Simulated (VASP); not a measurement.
## TmLuN2: single point with r2SCAN

Crystal: TmLuN2.

```
Tm Lu N
1.0
     3.38704    0.00000    0.00000
     0.00000    3.38704    0.00000
     0.00000    0.00000    4.79000
Tm Lu N
1 1 2
Cartesian
  0.0000 0.0000 0.0000
  1.6935 1.6935 2.3950
  1.6935 1.6935 0.0000
  0.0000 0.0000 2.3950
```

```
Program                : VASP 6.6.1
Task                   : single point
Functional             : r2SCAN
Potentials or basis    : VASP PAW PBE potentials, release 64 (Tm, Lu, N)
Cutoff                 : 800 eV
k mesh                 : 4 × 4 × 3
Occupations            : fermi-dirac, width 0.1 eV
Spin                   : no spin polarisation
Dipole correction      : no
Further INCAR settings : ALGO = Normal; EDIFF = 1e-06; NBANDS = 37
```

The pressure is -2.0 GPa. The band gap on the k mesh is zero (bands 29 and 30 overlap by 0.80 eV).

Stress tensor (GPa, compression positive):
```
-1.77  0.00  0.00
 0.00 -1.77  0.00
 0.00  0.00 -2.40
```

Levels at points of the mesh, in eV from the Fermi level:
```csv
k point,band 27,band 28,band 29,band 30,band 31,band 32,band 33,band 34
"(0.00, 0.00, 0.00)",-0.17,0.55,0.68,0.77,0.77,3.87,3.87,3.93
"(0.50, 0.00, 0.00)",-0.29,-0.29,-0.28,-0.05,5.15,5.45,5.99,6.43
"(0.50, 0.50, 0.00)",0.01,0.12,0.12,0.33,0.56,0.56,7.77,8.06
```

It took 7.4 min on 1 thread of Intel Xeon 8481C, with other jobs on the host, peak memory 0.27 GiB.

Caveat: the k points lie up to 0.46 Å⁻¹ apart, too coarse for converged energies and pressures of a metal; the PAW data sets were made with another functional, which shifts forces and pressure a little; spin-orbit coupling is left out, which moves the levels of the heavy elements; the run has no spin polarisation; semilocal functionals describe open f shells poorly, which spoils levels, moments and volumes. With open d or f shells a metallic result of r2SCAN can be an artefact of self-interaction; +U or a hybrid may open a gap.
